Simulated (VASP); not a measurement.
# Zr3SnO (Pm-3m) in VASP: single point with PBEsol

Aim: the single point of Zr3SnO with PBEsol.

Program: VASP 6.6.1. These are calculated values, not measurements. Logs are shortened: lines on timing, memory, paths and dates and some standing lists are left out, and cuts for length are marked.

## Step 1: The cell of the first run

The structure is cubic, space group Pm-3m (No. 221). Conventional cell: a = 4.415 Å, b = 4.415 Å, c = 4.415 Å, α = 90.00°, β = 90.00°, γ = 90.00°. Zr (site symmetry 4/mmm) has 2 O at 2.21 Å within 2.9 Å. Sn (site symmetry m-3m) has 12 Zr at 3.12 Å and 8 O at 3.82 Å within 4.1 Å. O (site symmetry m-3m) has 6 Zr at 2.21 Å within 2.9 Å.

## Step 2: Single point, PBEsol

Input file POSCAR:

```
Zr3SnO
1.0
    4.4146640000      0.0000000000      0.0000000000
    0.0000000000      4.4146640000      0.0000000000
    0.0000000000      0.0000000000      4.4146640000
Zr Sn O
3 1 1
Direct
    0.5000000000      0.0000000000      0.0000000000
    0.0000000000      0.5000000000      0.0000000000
    0.0000000000      0.0000000000      0.5000000000
    0.5000000000      0.5000000000      0.5000000000
    0.0000000000      0.0000000000      0.0000000000
```

Input file INCAR.step1:

```
ALGO = Normal
EDIFF = 1E-6
ENCUT = 520
GGA = PS
GGA_COMPAT = F
ISIF = 2
ISMEAR = -1
LASPH = T
LCHARG = T
LMAXMIX = 4
LORBIT = 11
LREAL = F
LWAVE = F
NBANDS = 36
NEDOS = 2001
NELM = 120
PREC = Accurate
SIGMA = 0.1
```

Input file KPOINTS.step1:

```
k-points
0
Gamma
  8 8 8
```

Input file INCAR.step2:

```
ALGO = Normal
EDIFF = 1E-6
ENCUT = 520
GGA = PS
GGA_COMPAT = F
ICHARG = 11
ISIF = 2
ISMEAR = -5
LASPH = T
LCHARG = F
LMAXMIX = 4
LORBIT = 11
LREAL = F
LWAVE = F
NEDOS = 1001
NELM = 120
PREC = Accurate
SIGMA = 0.1
```

Input file KPOINTS.step2:

```
k-points
0
Gamma
  12 12 12
```

Potentials or basis: VASP PAW PBE potentials, release 64 (Zr_sv, Sn_d, O).

Run with:

```
$ cat potpaw_PBE.64/Zr_sv/POTCAR potpaw_PBE.64/Sn_d/POTCAR potpaw_PBE.64/O/POTCAR > POTCAR
$ cp INCAR.step1 INCAR
$ cp KPOINTS.step1 KPOINTS
$ mpirun -np 1 vasp_std > vasp.out
$ cp INCAR.step2 INCAR
$ cp KPOINTS.step2 KPOINTS
$ mpirun -np 1 vasp_std > vasp.out
```

OUTCAR:

```text
EDIFF = 1E-6
   ENCUT = 520
   GGA = PS
   ICHARG = 11
   ISIF = 2
   ISMEAR = -5
   LASPH = T
   LORBIT = 11
   LREAL = F
   NELM = 120
   PREC = Accurate

 ion  position               nearest neighbor table
   1  0.500  0.000  0.000-   5 2.21   5 2.21   4 3.12   2 3.12   3 3.12   4 3.12   2 3.12   4 3.12
                             4 3.12   2 3.12   3 3.12   3 3.12   3 3.12   2 3.12
   2  0.000  0.500  0.000-   5 2.21   5 2.21   4 3.12   1 3.12   3 3.12   4 3.12   1 3.12   3 3.12
                             3 3.12   3 3.12   1 3.12   4 3.12   4 3.12   1 3.12
   3  0.000  0.000  0.500-   5 2.21   5 2.21   4 3.12   1 3.12   1 3.12   2 3.12   2 3.12   2 3.12
                             4 3.12   2 3.12   1 3.12   4 3.12   1 3.12   4 3.12
   4  0.500  0.500  0.500-   1 3.12   2 3.12   3 3.12   1 3.12   2 3.12   1 3.12   3 3.12   1 3.12
                             2 3.12   3 3.12   2 3.12   3 3.12
   5  0.000  0.000  0.000-   1 2.21   2 2.21   3 2.21   3 2.21   2 2.21   1 2.21

  LATTYP: Found a simple cubic cell.
 ALAT       =     4.4146640000

  Lattice vectors:

 A1 = (   4.4146640000,   0.0000000000,   0.0000000000)
 A2 = (   0.0000000000,   4.4146640000,   0.0000000000)
 A3 = (   0.0000000000,   0.0000000000,   4.4146640000)

Analysis of symmetry for initial positions (statically):
=====================================================================
 Subroutine PRICEL returns:
 Original cell was already a primitive cell.

 Routine SETGRP: Setting up the symmetry group for a
 simple cubic supercell.

 Subroutine GETGRP returns: Found 48 space group operations
 (whereof 48 operations were pure point group operations)
 out of a pool of 48 trial point group operations.

The static configuration has the point symmetry O_h .

Analysis of symmetry for dynamics (positions and initial velocities):
=====================================================================
 Subroutine PRICEL returns:
 Original cell was already a primitive cell.

 Routine SETGRP: Setting up the symmetry group for a
 simple cubic supercell.

 Subroutine GETGRP returns: Found 48 space group operations
 (whereof 48 operations were pure point group operations)
 out of a pool of 48 trial point group operations.

The dynamic configuration has the point symmetry O_h .

 Subroutine INISYM returns: Found 48 space group operations
 (whereof 48 operations are pure point group operations),
 and found     1 'primitive' translations

----------------------------------------------------------------------------------------

                                     Primitive cell

  volume of cell :      86.0385

[... 111 lines left out ...]
   ISMEAR =    -5;   SIGMA  =   0.10  broadening in eV -4-tet -1-fermi 0-gaus
   EFERMI_NEDOS =   21; number of points for ismear=-14 and -15
   IALGO  =     38    algorithm
   IMIX   =      4    mixing-type and parameters
     AMIX     =   0.40;   BMIX     =  1.00
     AMIX_MAG =   1.60;   BMIX_MAG =  1.00
  volume/ion in A,a.u.               =      17.21       116.12
  Fermi-wavevector in a.u.,A,eV,Ry     =   1.418752  2.681053 27.386589  2.012858
  Thomas-Fermi vector in A             =   2.539845
   LORBIT       =     11    0 simple, 1 ext, 2 COOP (PROOUT), +10 PAW based schemes
   GGA     = PS    functional components
   LHFCALC =     F    Hartree Fock is set to
   AEXX    =    0.0000 exact exchange contribution
   IVDW    =     0    specifies the selected vdW correction
   LEPSILON=     F    determine dielectric tensor
   LRPA    =     F    only Hartree local field effects (RPA)
 non-spin polarized calculation
 Fermi weights with tetrahedron method with Bloechl corrections
  energy-cutoff  :      520.00
  volume of cell :       86.04
 maximum number of plane-waves:      2360
 NGX is ok and might be reduce to    36

 number of electron      55.9999984 magnetization

 Free energy of the ion-electron system (eV)
  ---------------------------------------------------
  ext. energy  EPLUGINS =         0.00000000
  ---------------------------------------------------
  free energy    TOTEN  =       -43.16819006 eV

  energy without entropy =      -43.16819006  energy(sigma->0) =      -43.16819006

 E-fermi :  11.0688     XC(G=0): -12.0210

 val. band max:       11.1055952925   @ k =   0.3333   0.0833   0.0833
 cond. band min:      11.0328870408   @ k =   0.5000   0.3333   0.3333
 fundamental gap:     -0.0727082518
 Fermi energy:        11.0688235353

 k-point     1 :       0.0000    0.0000    0.0000
  band No.  band energies     occupation
      1     -37.8401      2.00000
      2     -37.6218      2.00000
      3     -37.6218      2.00000
      4     -16.4230      2.00000
      5     -16.4230      2.00000
      6     -16.4230      2.00000
[... 853 lines left out ...]
     32      13.1385      0.00000
     33      13.5217      0.00000

 [... further k-points ...]

------------------------ aborting loop because EDIFF is reached ----------------------------------------

  FORCE on cell =-STRESS in cart. coord.  units (eV):
  Direction    XX          YY          ZZ          XY          YZ          ZX
  --------------------------------------------------------------------------------------
  -------------------------------------------------------------------------------------
  Total        2.4443784      2.4443784      2.4443784      0.0000000      0.0000000      0.0000000
  in kB       45.5183021     45.5183021     45.5183021      0.0000000      0.0000000      0.0000000
  external PRESSURE =      45.5183021 kB  Pullay stress =       0.0000000 kB

 VOLUME and BASIS-vectors are now :
 -----------------------------------------------------------------------------
  energy-cutoff  :      520.00
  volume of cell :       86.04
      direct lattice vectors                 reciprocal lattice vectors
     4.414664000  0.000000000  0.000000000     0.226517805  0.000000000  0.000000000
     0.000000000  4.414664000  0.000000000     0.000000000  0.226517805  0.000000000
     0.000000000  0.000000000  4.414664000     0.000000000  0.000000000  0.226517805

 POSITION                                       TOTAL-FORCE (eV/Angst)
 -----------------------------------------------------------------------------------
      2.20733      0.00000      0.00000         0.000000      0.000000      0.000000
      0.00000      2.20733      0.00000         0.000000      0.000000      0.000000
      0.00000      0.00000      2.20733         0.000000      0.000000      0.000000
      2.20733      2.20733      2.20733         0.000000      0.000000      0.000000
      0.00000      0.00000      0.00000         0.000000      0.000000      0.000000
 -----------------------------------------------------------------------------------
    total drift:                                0.000000      0.000000     -0.000000

  FREE ENERGIE OF THE ION-ELECTRON SYSTEM (eV)
  ---------------------------------------------------
  free  energy   TOTEN  =       -43.1681900556 eV

  energy  without entropy=      -43.1681900556  energy(sigma->0) =      -43.16819006

 total charge

# of ion       s       p       d       tot
------------------------------------------
    1        2.165   5.973   1.818   9.955
    2        2.165   5.973   1.818   9.955
    3        2.165   5.973   1.818   9.955
    4        1.087   1.402  10.012  12.501
    5        1.550   3.526   0.000   5.076
--------------------------------------------------
tot          9.131  22.846  15.465  47.442
```

Run time: 3.6 min. Hardware: 1 thread of Intel Xeon 8481C, shared host; peak memory 0.36 GiB.

Results:

- Valence electrons inside the program's atomic spheres: Zr 9.96; Sn 12.50; O 5.08

Caveat: the PAW data sets were made with another functional, which shifts forces and pressure a little; spin-orbit coupling is left out, which moves the levels of the heavy elements.
